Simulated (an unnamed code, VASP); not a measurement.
## One calculation of AgCl, two programs

```xyz
4
Lattice="4.1745 0.0000 0.0000 -2.0872 3.6152 0.0000 0.0000 0.0000 6.7949" Properties=species:S:1:pos:R:3 pbc="T T T"
Ag    2.0872    1.2051    3.3992
Ag    0.0000    2.4101    0.0018
Cl    2.0872    1.2051    5.9573
Cl    0.0000    2.4101    2.5599
```

Alike in both runs: task single point; functional PBE; k mesh 6 × 6 × 4; occupations gaussian, width 0.1 eV; no spin polarisation.

|  | VASP | unnamed code |
| --- | --- | --- |
| version | VASP 6.6.1 | unnamed code |
| potentials or method | VASP PAW PBE potentials, release 64 (Ag, Cl) | scalar-relativistic, plane waves, PAW |
| plane-wave cutoff (eV) | 500 | 420 |
| valence electrons in the cell | 36 | 52 |

The unnamed code gave:

```
gap on the k mesh at the Fermi level (eV)                     : 1.21
least direct gap on the mesh (eV)                             : 1.21
pressure (GPa)                                                : 3.0
traceless stress, the component that is largest in VASP (GPa) : -0.08
```

Question: What did VASP give for the same quantities?

Answer: gap on the k mesh at the Fermi level (eV): 1.21; least direct gap on the mesh (eV): 1.21; pressure (GPa): 2.9; traceless stress, the component that is largest in VASP (GPa): -0.08.

With one functional, cell and mesh, what is left measures potentials, basis and numerics. VASP's potentials hold 36 valence electrons a cell and the unnamed code's 52, so a difference there can come from the potentials and not from the codes.

Run times:

- unnamed code: 6.2 s of wall time on 1 thread of an Intel Xeon Platinum 8488C (Sapphire Rapids), started by `dft run input.yaml --threads 1 --pin off --max-ram 2560MiB --backend cpu --events-out ev --progress --plain --runs-dir out`.

Each run was timed once on a shared host, so it is rough. A run may also have computed things that aren't shown. The unnamed code was a development build.
